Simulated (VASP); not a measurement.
A run of VASP 6.6.1:

Contents of POSCAR:

```
Bi2PdPt
1.0
    4.3859589539      0.0000000000      0.0000000000
   -2.1929794769      3.7983518286      0.0000000000
    0.0000000000      0.0000000000      5.6999486873
Bi Pd Pt
2 1 1
Direct
    0.3333333333      0.6666666667      0.2448810000
    0.6666666667      0.3333333333      0.7551190000
    0.0000000000      0.0000000000      0.5000000000
    0.0000000000      0.0000000000      0.0000000000
```

Contents of INCAR.step1:

```
SYSTEM = Bi2PdPt
PREC = Accurate
ENCUT = 520
ISMEAR = -1
SIGMA = 0.1
LREAL = .FALSE.
LASPH = .TRUE.
NELM = 80
NBANDS = 33
GGA = PE
ALGO = Normal
EDIFF = 1E-4
LWAVE = .TRUE.
LCHARG = .FALSE.
```

Contents of INCAR.step2:

```
SYSTEM = Bi2PdPt
PREC = Accurate
ENCUT = 520
EDIFF = 1E-7
ISMEAR = -1
SIGMA = 0.1
LREAL = .FALSE.
LASPH = .TRUE.
NELM = 80
ALGO = Normal
ISIF = 2
LWAVE = .FALSE.
LCHARG = .FALSE.
METAGGA = R2SCAN
LMIXTAU = .TRUE.
NBANDS = 33
ISTART = 1
```

Contents of KPOINTS:

```
regular mesh
0
G
  6 6 4
  0 0 0
```

Potentials or basis: VASP PAW PBE potentials, release 64 (Bi_d, Pd, Pt).

Launch:

```console
$ cat potpaw_PBE.64/Bi_d/POTCAR potpaw_PBE.64/Pd/POTCAR potpaw_PBE.64/Pt/POTCAR > POTCAR
$ cp INCAR.step1 INCAR
$ mpirun -np 1 vasp_std > vasp.out
$ cp INCAR.step2 INCAR
$ mpirun -np 1 vasp_std > vasp.out
```

Hardware: 1 thread of Intel(R) Xeon(R) 6975P-C (Granite Rapids), on a shared host.

**Question.** How long does it take, and how much memory?

**Answer.** Run time: 2.8 min on 1 thread of Intel(R) Xeon(R) 6975P-C (Granite Rapids), on a shared host, peak memory 0.29 GiB. Counts: k points 24.
